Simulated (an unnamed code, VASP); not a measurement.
## Al2O3: VASP beside the unnamed code

Contents of INCAR:

```
ALGO     = Normal         # electronic algorithm
EDIFF    = 1E-6           # SCF threshold, eV
ENCUT    = 520            # plane-wave cutoff, eV
ISIF     = 2              # what is computed and relaxed
ISMEAR   = 0              # smearing method
LASPH    = T              # aspherical terms in the spheres
LCHARG   = F              # write CHGCAR
LREAL    = F              # projectors in reciprocal space
LWAVE    = F              # write WAVECAR
NBANDS   = 20             # bands
NELM     = 80             # most SCF steps
PREC     = Accurate       # precision mode
SIGMA    = 0.01           # smearing width, eV
```

The input KPOINTS:

```
k-points
0
Gamma
  3 3 1
```

The input POSCAR:

```
Al2O3
1.0
    2.8488176254     -0.0046141126     -0.0009371743
   -1.4283919663      2.4728512348      0.0007356786
   -0.0030337017      0.0009952283      9.2535274272
Al O
2 3
Direct
    0.0180774488      0.0229603573      0.1471613361
    0.0019273638     -0.0051176897      0.8519950502
    0.3489839706      0.6877399864      0.2184625241
    0.6683095662      0.3419779877     -0.0007661508
    0.3342313499      0.6628377333      0.7813213327
```

Input for the unnamed code:

```yaml
crystal:
  lattice:
    - [2.848817625352997, -0.004614112577785846, -0.0009371743461095484]
    - [-1.428391966338484, 2.4728512348251384, 0.0007356786414759354]
    - [-0.003033701669652872, 0.000995228320669168, 9.253527427151123]
  atoms:
    - { symbol: Al, position: [0.018077448833448976, 0.02296035725370941, 0.14716133611149093] }
    - { symbol: Al, position: [0.0019273637828369837, -0.0051176897332515705, 0.8519950501834199] }
    - { symbol: O, position: [0.3489839705930452, 0.687739986397953, 0.21846252405172886] }
    - { symbol: O, position: [0.6683095662303065, 0.34197798768320514, -0.0007661508284815228] }
    - { symbol: O, position: [0.3342313499010175, 0.6628377332865989, 0.7813213326929397] }
basis:
  ecutwfc: 530.0
kpoints:
  mp_grid:
    grid: [3, 3, 1]
hamiltonian:
  xc: lda
scf:
  max_iter: 150
  convergence:
    dr2_threshold: 1.0e-09
  occupations:
    method: fixed
output:
  forces: true
  stress: true
```

Alike in both runs: task single point; functional LDA; k mesh 3 × 3 × 1; no spin polarisation.

```csv
,VASP,unnamed code
version,VASP 6.6.1,unnamed code
potentials or method,"VASP PAW LDA potentials, release 64 (Al, O), cutoff 520 eV","plane waves, PAW"
occupations,"gaussian, width 0.01 eV",fixed
valence electrons in the cell,24,24
```

|  | VASP | unnamed code | unnamed code less VASP |
| --- | --- | --- | --- |
| pressure (GPa) | 0.2 | -0.5 | -0.72 |
| traceless stress, the component that is largest in VASP (GPa) | -0.39 | -0.38 | +0.004 |
| rms of the force components (eV/Å) | 0.041 | 0.041 | -0.0002 |

LDA's correlation is that of Perdew and Zunger in VASP and of Perdew and Wang (1992) in the unnamed code. Atom by atom the forces differ by 0.014 eV/Å (rms over components). The unnamed code's warnings: stress scf threshold loose.

The k mesh is coarse, so the values compare programs but aren't converged.
